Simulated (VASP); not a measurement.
## AgCl: single point with PBE

The system is AgCl.

```
Ag Cl
1.0
     0.00000    2.91826    2.80602
     2.91826    0.00000    2.80602
     2.91826    2.91826    0.00000
Ag Cl
1 1
Direct
  0.46258 0.53742 0.53742
  0.11386 0.88614 0.88614
```

This cell differs from its parent crystal: atoms displaced along a vibrational mode, the cell strained.

```yaml
Program: VASP 6.6.1
Task: single point
Functional: PBE
Potentials_or_basis: VASP PAW PBE potentials, release 64 (Ag, Cl)
Cutoff: 520 eV
k_mesh: 8 × 8 × 8
Occupations: gaussian, width 0.05 eV
Spin: no spin polarisation
Dipole_correction: no
Further_INCAR_settings: ALGO = Normal; EDIFF = 1e-07; NBANDS = 16
```

* Pressure: 13.0 GPa
* Largest force: 5.897 eV/Å
* Band gap on the k mesh: 1.32 eV (least direct gap 1.66 eV)

Forces in eV/Å, atoms in the order of the input:
```
Ag  -5.897  0.000  0.000
Cl   5.897  0.000  0.000
```

Stress tensor (GPa, compression positive):
```
41.33  0.00  0.00
 0.00 -1.26  0.00
 0.00  0.00 -1.20
```

Levels at points of the mesh, in eV from the valence-band top:
| k point | band 6 | band 7 | band 8 | band 9 | band 10 | band 11 | band 12 | band 13 |
| --- | --- | --- | --- | --- | --- | --- | --- | --- |
| (0.00, 0.00, 0.00) | -2.57 | -0.77 | -0.65 | -0.34 | 1.32 | 8.87 | 9.02 | 9.53 |
| (0.50, 0.00, 0.00) | -2.60 | -1.96 | -0.74 | -0.45 | 4.55 | 5.53 | 7.93 | 9.07 |
| (0.50, 0.50, 0.00) | -2.38 | -2.33 | -1.01 | -0.91 | 2.74 | 5.96 | 8.13 | 11.80 |
| (0.50, 0.00, 0.50) | -2.39 | -2.31 | -0.82 | -0.78 | 2.72 | 6.17 | 7.75 | 12.30 |
| (0.00, 0.50, 0.50) | -2.41 | -2.37 | -2.21 | -2.00 | 2.86 | 7.84 | 9.33 | 10.66 |

Wall time 57 s on 1 thread of Intel(R) Xeon(R) Platinum 8488C (Sapphire Rapids), on a shared host, peak memory 0.21 GiB.

Caveat: the cell differs from its parent crystal (atoms displaced along a vibrational mode, the cell strained); the stress differs along the axes, from -1 to 41 GPa; forces of over 1 eV/Å act on the atoms, so gaps and moduli don't describe the material at rest. A k mesh can miss the band edges.
